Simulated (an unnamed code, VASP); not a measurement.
**Al4O: VASP beside the unnamed code**

```xyz
10
Lattice="5.1388 0.0000 0.0000 0.0000 2.9087 0.0000 -2.3950 0.0000 9.9083" Properties=species:S:1:pos:R:3 pbc="T T T"
Al    3.0143    0.7272    1.0656
Al    0.4721    2.1815    1.1352
Al    2.2718    0.7272    8.7731
Al   -0.2705    2.1815    8.8427
Al    1.9618    2.1815    6.1315
Al   -0.9317    0.7272    6.6283
Al    3.6756    2.1815    3.2800
Al    0.7820    0.7272    3.7769
O     1.9974    2.1815    4.1279
O     0.7465    0.7272    5.7805
```

Change from the starting cell: the structure that the rattled cell fell into.

Alike in both runs: task single point; functional PBE; k mesh 4 × 6 × 2; occupations gaussian, width 0.1 eV; collinear spin.

```csv
,VASP,unnamed code
version,VASP 6.6.1,unnamed code
potentials or method,"VASP PAW PBE potentials, release 64 (Al, O), cutoff 520 eV","scalar-relativistic, plane waves, PAW"
valence electrons in the cell,36,36
```

```csv
,VASP,unnamed code,unnamed code less VASP
gap on the k mesh at the Fermi level (eV),none,none,-
pressure (GPa),-0.1,0.0,+0.07
"traceless stress, the component that is largest in VASP (GPa)",1.38,1.40,+0.011
rms of the force components (eV/Å),0.078,0.077,-0.0002
net moment per atom (μB),0.00,0.00,0.000
```

Atom by atom the forces differ by 0.003 eV/Å (rms over components). A gap of «none» marks a metal or a gap that the smearing closes. The unnamed code's warnings: seeded moment not kept.

The k mesh is coarse, so the values compare programs but aren't converged.

How long it took:

- unnamed code: 5.9 s of wall time on 1 thread of an AMD EPYC 9R45 (Zen 5), started by `dft run input.yaml --threads 1 --pin off --max-ram 2560MiB --backend cpu --events-out ev --progress --plain --runs-dir out`.

Each run was timed once on a host shared with other jobs, which can slow it. A run may also have computed things that aren't shown. The unnamed code was a development build. These times show the scale of the cost.
